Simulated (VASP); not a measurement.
Write the native input for VASP 6.6.1 that does the following.

| Item | Value |
| --- | --- |
| Task | single point |
| Functional | PBE |
| Potentials or basis | VASP PAW PBE potentials, release 64 (Pd) |
| Cutoff | 520 eV |
| k mesh | 18 × 18 × 10 |
| Occupations | gaussian, width 0.1 eV |
| Spin | collinear spin |
| Starting moments | [0.41, 0.41] μB |
| Dipole correction | no |
| Further INCAR settings | ALGO = Fast; EDIFF = 1e-07; NBANDS = 21 |

The structure of Pd lies in POSCAR:

```
Pd
1.0
    2.8635676769      0.0000000000      0.0000000000
   -1.4317838384      2.4799223536      0.0000000000
    0.0000000000      0.0000000000      4.7791851884
Pd
2
Direct
    0.6666666667      0.3333333333      0.7500000000
    0.3333333333      0.6666666667      0.2500000000
```

This isn't the form of Pd at room conditions, which is fcc.

The input as run:

INCAR

```
PREC = Accurate
ENCUT = 520
EDIFF = 1E-7
ISMEAR = 0
SIGMA = 0.1
LREAL = False
LASPH = True
NELM = 150
ALGO = Fast
ISIF = 2
LWAVE = False
LCHARG = True
ISPIN = 2
MAGMOM = 0.41 0.41
LORBIT = 11
LMAXMIX = 4
GGA = PE
LELF = True
LVHAR = True
NBANDS = 21
```

KPOINTS

```
Automatic mesh
0
Gamma
  18 18 10
```

Potentials or basis: VASP PAW PBE potentials, release 64 (Pd).

Command:

```sh
$ cat potpaw_PBE.64/Pd/POTCAR > POTCAR
$ mpirun -np 1 vasp_std > vasp.out
```

Results of the run:

The pressure is -12.2 GPa, the net moment is 0.77 μB per cell and the site moments are Pd +0.39 μB. The valence electrons inside the program's atomic spheres are Pd 9.19.

Caveat: the cell stands under tension.

It took 3.3 min on 1 thread of Intel(R) Xeon(R) Platinum 8259CL CPU @ 2.50GHz (Skylake/Cascade Lake), with other jobs on the host, peak memory 0.33 GiB.
